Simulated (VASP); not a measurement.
# Te2Pb (R-3m) in VASP: single point with PBEsol

Aim: the single point of Te2Pb with PBEsol.

Everything below comes from runs of VASP 6.6.1. Logs are shortened: lines on timing, memory, paths and dates and some standing lists are left out, and cuts for length are marked.

**1. The cell of the first run**

Symmetry: R-3m, No. 166, trigonal system. The conventional cell has a = 4.254 Å, b = 4.254 Å, c = 18.793 Å, α = 90.00°, β = 90.00°, γ = 120.00°. Within 4.4 Å of Pb (site symmetry -3m) lie 8 Te at 3.13 to 4.32 Å and 6 Pb at 4.25 Å. Within 4.4 Å of Te (site symmetry 3m) lie 4 Pb at 3.13 to 4.32 Å and 9 Te at 3.41 to 4.25 Å.

**2. Single point, PBEsol**

File INCAR:

```
SYSTEM = Te2Pb
  PREC = Accurate
  ENCUT = 500
  EDIFF = 1E-6
  ISMEAR = -1
  SIGMA = 0.02
  LREAL = .False.
  LASPH = .True.
  NELM = 120
  ALGO = Normal
  ISIF = 2
  LWAVE = .False.
  LCHARG = .False.
  GGA = PS
  NBANDS = 20
  GGA_COMPAT = .False.
```

File KPOINTS:

```
Automatic mesh
0
Gamma
  4 4 4
  0 0 0
```

File POSCAR:

```
Te2Pb
1.0
    2.1269962745      1.2280218716      6.2642067400
   -2.1269962745      1.2280218716      6.2642067400
    0.0000000000     -2.4560437433      6.2642067400
Pb Te
1 2
Direct
    0.0000000000      0.0000000000      0.0000000000
    0.2297518144      0.2297518144      0.2297518144
    0.7702481856      0.7702481856      0.7702481856
```

Potentials or basis: VASP PAW PBE potentials, release 64 (Pb_d, Te).

On the command line:

```bash
$ cat potpaw_PBE.64/Pb_d/POTCAR potpaw_PBE.64/Te/POTCAR > POTCAR
$ mpirun -np 1 vasp_std > vasp.out
```

OUTCAR:

```text
SYSTEM = Te2Pb
   PREC = Accurate
   ENCUT = 500
   EDIFF = 1E-6
   ISMEAR = -1
   LREAL = .False.
   LASPH = .True.
   NELM = 120
   ISIF = 2
   GGA = PS

 ion  position               nearest neighbor table
   1  0.000  0.000  0.000-   3 3.13   2 3.13   3 3.13   3 3.13   2 3.13   2 3.13
   2  0.230  0.230  0.230-   1 3.13   1 3.13   1 3.13   3 3.41   3 3.41   3 3.41
   3  0.770  0.770  0.770-   1 3.13   1 3.13   1 3.13   2 3.41   2 3.41   2 3.41

  LATTYP: Found a trigonal (rhomboedric) cell.
 ALAT       =     6.7284795422
 COS(alpha) =     0.8001382980

  Lattice vectors:

 A1 = (   2.1269962745,   1.2280218716,   6.2642067400)
 A2 = (  -2.1269962745,   1.2280218716,   6.2642067400)
 A3 = (   0.0000000000,  -2.4560437433,   6.2642067400)

Analysis of symmetry for initial positions (statically):
=====================================================================
 Subroutine PRICEL returns:
 Original cell was already a primitive cell.

 Routine SETGRP: Setting up the symmetry group for a
 trigonal (rhombohedral) supercell.

 Subroutine GETGRP returns: Found 12 space group operations
 (whereof 12 operations were pure point group operations)
 out of a pool of 12 trial point group operations.

The static configuration has the point symmetry D_3d.

Analysis of symmetry for dynamics (positions and initial velocities):
=====================================================================
 Subroutine PRICEL returns:
 Original cell was already a primitive cell.

 Routine SETGRP: Setting up the symmetry group for a
 trigonal (rhombohedral) supercell.

 Subroutine GETGRP returns: Found 12 space group operations
 (whereof 12 operations were pure point group operations)
 out of a pool of 12 trial point group operations.

The dynamic configuration has the point symmetry D_3d.

 Subroutine INISYM returns: Found 12 space group operations
 (whereof 12 operations are pure point group operations),
 and found     1 'primitive' translations

----------------------------------------------------------------------------------------

                                     Primitive cell

  volume of cell :      98.1726

  direct lattice vectors                    reciprocal lattice vectors
     2.126996275  1.228021872  6.264206740     0.235073284  0.135719624  0.053212377
[... 70 lines left out ...]
   ISPIN  =      1    spin polarized calculation?
   LNONCOLLINEAR =      F non collinear calculations
   LSORBIT =      F    spin-orbit coupling
   LASPH  =      T    aspherical Exc in radial PAW
   ENCUT  =  500.0 eV  36.75 Ry    6.06 a.u.  12.27 12.27 12.27*2*pi/ulx,y,z
   NELM   =    120;   NELMIN=  2; NELMDL= -5     # of ELM steps
   EDIFF  = 0.1E-05   stopping-criterion for ELM
   LREAL  =      F    real-space projection
   EDIFFG = 0.1E-04   stopping-criterion for IOM
   NSW    =      0    number of steps for IOM
   IBRION =     -1    ionic relax: 0-MD 1-quasi-New 2-CG
   NFREE  =      0    steps in history (QN), initial steepest desc. (CG)
   ISIF   =      2    stress and relaxation
   ISYM   =      2    0-nonsym 1-usesym 2-fastsym
   POTIM  = 0.5000    time-step for ionic-motion
   TEBEG  =    0.0;   TEEND  =   0.0 temperature during run
   PSTRESS=    0.0 pullay stress
   NELECT =      26.0000    total number of electrons
   NUPDOWN=      -1.0000    fix difference up-down
   EMIN   =  10.00;   EMAX   =-10.00  energy-range for DOS
   EFERMI =   0.00;   METHOD = LEGACY
   ISMEAR =    -1;   SIGMA  =   0.02  broadening in eV -4-tet -1-fermi 0-gaus
   EFERMI_NEDOS =   21; number of points for ismear=-14 and -15
   IALGO  =     38    algorithm
   IMIX   =      4    mixing-type and parameters
     AMIX     =   0.40;   BMIX     =  1.00
     AMIX_MAG =   1.60;   BMIX_MAG =  1.00
  volume/ion in A,a.u.               =      32.72       220.83
  Fermi-wavevector in a.u.,A,eV,Ry     =   1.051322  1.986711 15.038229  1.105279
  Thomas-Fermi vector in A             =   2.186361
   LORBIT       =      0    0 simple, 1 ext, 2 COOP (PROOUT), +10 PAW based schemes
   GGA     = PS    functional components
   LHFCALC =     F    Hartree Fock is set to
   AEXX    =    0.0000 exact exchange contribution
   IVDW    =     0    specifies the selected vdW correction
   LEPSILON=     F    determine dielectric tensor
   LRPA    =     F    only Hartree local field effects (RPA)
 non-spin polarized calculation
  energy-cutoff  :      500.00
  volume of cell :       98.17
 maximum number of plane-waves:      2531
 NGX is ok and might be reduce to    50

 number of electron      26.0000001 magnetization

 Free energy of the ion-electron system (eV)
  ---------------------------------------------------
  ext. energy  EPLUGINS =         0.00000000
  ---------------------------------------------------
  free energy    TOTEN  =       -11.03205813 eV

  energy without entropy =      -11.02437684  energy(sigma->0) =      -11.02821748

 E-fermi :   5.6921     XC(G=0):  -9.5661

 val. band max:        5.6809080408   @ k =   0.2500   0.2500   0.0000
 cond. band min:       5.7194897444   @ k =   0.2500   0.2500   0.2500
 fundamental gap:      0.0385817035
 Fermi energy:         5.6920908932

 k-point     1 :       0.0000    0.0000    0.0000
  band No.  band energies     occupation
      1     -10.7867      2.00000
      2     -10.7867      2.00000
      3     -10.7609      2.00000
      4     -10.7413      2.00000
      5     -10.7413      2.00000
      6      -6.8052      2.00000
[... 288 lines left out ...]
     19      12.6308      0.00000
     20      12.6316      0.00000

------------------------ aborting loop because EDIFF is reached ----------------------------------------

  FORCE on cell =-STRESS in cart. coord.  units (eV):
  Direction    XX          YY          ZZ          XY          YZ          ZX
  --------------------------------------------------------------------------------------
  -------------------------------------------------------------------------------------
  Total       -0.2855595     -0.2855595     -0.7537556     -0.0000000      0.0000000     -0.0000000
  in kB       -4.6603331     -4.6603331    -12.3012992     -0.0000000      0.0000000     -0.0000000
  external PRESSURE =      -7.2073218 kB  Pullay stress =       0.0000000 kB

 VOLUME and BASIS-vectors are now :
 -----------------------------------------------------------------------------
  energy-cutoff  :      500.00
  volume of cell :       98.17
      direct lattice vectors                 reciprocal lattice vectors
     2.126996275  1.228021872  6.264206740     0.235073284  0.135719624  0.053212377
    -2.126996275  1.228021872  6.264206740    -0.235073284  0.135719624  0.053212377
     0.000000000 -2.456043743  6.264206740     0.000000000 -0.271439248  0.053212377

 POSITION                                       TOTAL-FORCE (eV/Angst)
 -----------------------------------------------------------------------------------
      0.00000      0.00000      0.00000         0.000000     -0.000000      0.000000
      0.00000     -0.00000      4.31764        -0.000000      0.000000     -0.306401
      0.00000     -0.00000     14.47498        -0.000000     -0.000000      0.306401
 -----------------------------------------------------------------------------------
    total drift:                                0.000000      0.000000      0.000000

  FREE ENERGIE OF THE ION-ELECTRON SYSTEM (eV)
  ---------------------------------------------------
  free  energy   TOTEN  =       -11.0320581275 eV

  energy  without entropy=      -11.0243768394  energy(sigma->0) =      -11.02821748
```

stdout:

```text
POSCAR found type information on POSCAR PbTe
 POSCAR found :  2 types and       3 ions
 scaLAPACK will be used
 -----------------------------------------------------------------------------
|                                                                             |
|                                                                             |
|     You enforced a specific xc type in the INCAR file but a different       |
|     I HOPE YOU KNOW WHAT YOU ARE DOING!                                     |
|                                                                             |
 -----------------------------------------------------------------------------

 LDA part: xc-table for (Slater+PW92), standard interpolation
 POSCAR, INCAR and KPOINTS ok, starting setup
 FFT: planning ... GRIDC
 FFT: planning ... GRID_SOFT
 FFT: planning ... GRID
 WAVECAR not read
 entering main loop
```

Wall time 54 s (1 thread of Intel Xeon 8481C, shared host); peak memory 0.34 GiB.

What came out:

```yaml
Free_energy: -11.0321 eV
Pressure: -0.7 GPa
Largest_force: 0.306 eV/Å
Band_gap_on_the_k_mesh: zero (bands 13 and 14 overlap by 0.57 eV)
```

Forces in eV/Å, atoms in the order of the input:
```
Pb   0.000  0.000  0.000
Te   0.000  0.000 -0.306
Te   0.000  0.000  0.306
```

Caveat: the k points lie up to 0.43 Å⁻¹ apart, too coarse for converged energies and pressures of a metal; semilocal functionals underestimate gaps, and a narrow one can read as zero; the PAW data sets were made with another functional, which shifts forces and pressure a little; spin-orbit coupling is left out, which moves the levels of the heavy elements.

The gap in the log of VASP goes by the Fermi energy; the results here count the filled bands.